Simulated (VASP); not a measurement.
Set up this calculation in VASP 6.6.1, as the native input.

| Property | Result |
| --- | --- |
| Task | single point |
| Functional | PBE |
| Potentials or basis | VASP PAW PBE potentials, release 64 (Ac, C) |
| Cutoff | 520 eV |
| k mesh | 6 × 6 × 6 |
| Occupations | gaussian, width 0.05 eV |
| Spin | no spin polarisation |
| Dipole correction | no |
| Further INCAR settings | ALGO = Normal; EDIFF = 1e-06; NBANDS = 14 |

The structure of AcC lies in POSCAR:

```
AcC
1.0
    3.9067463986      0.0000000000      0.0000000000
   -1.9533731992      3.3833416273      0.0000000000
    0.0000000000      0.0000000000      3.8127909286
Ac C
1 1
Direct
    0.0000000000      0.0000000000      0.0000000000
    0.6666666667      0.3333333333      0.5000000000
```

These files were run (other wordings do the same):

INCAR

```
SYSTEM = AcC
PREC = Accurate ; ENCUT = 520
EDIFF = 1E-6 ; ISMEAR = 0
SIGMA = 0.05 ; LREAL = .False.
LASPH = .True. ; NELM = 100
ALGO = Normal ; ISIF = 2
LWAVE = .False. ; LCHARG = .False.
GGA = PE ; NBANDS = 14
```

KPOINTS

```
Automatic mesh
0
Gamma
  6 6 6
  0 0 0
```

Potentials or basis: VASP PAW PBE potentials, release 64 (Ac, C).

The run is started by

```bash
$ cat potpaw_PBE.64/Ac/POTCAR potpaw_PBE.64/C/POTCAR > POTCAR
$ mpirun -np 1 vasp_std > vasp.out
```

It gave:

```json
{
  "Pressure": "-8.6 GPa",
  "Band gap on the k mesh": "zero (an odd number of electrons rules out a gap without spin polarisation)"
}
```

Caveat: the stress differs along the axes, from -16 to -5 GPa; spin-orbit coupling is left out, which moves the levels of the heavy elements; an odd number of electrons without spin polarisation forces a metal; a magnetic or distorted state may lie lower.

It took 12 s on 1 thread of Intel(R) Xeon(R) 6975P-C (Granite Rapids), with other jobs on the host, peak memory 0.18 GiB.
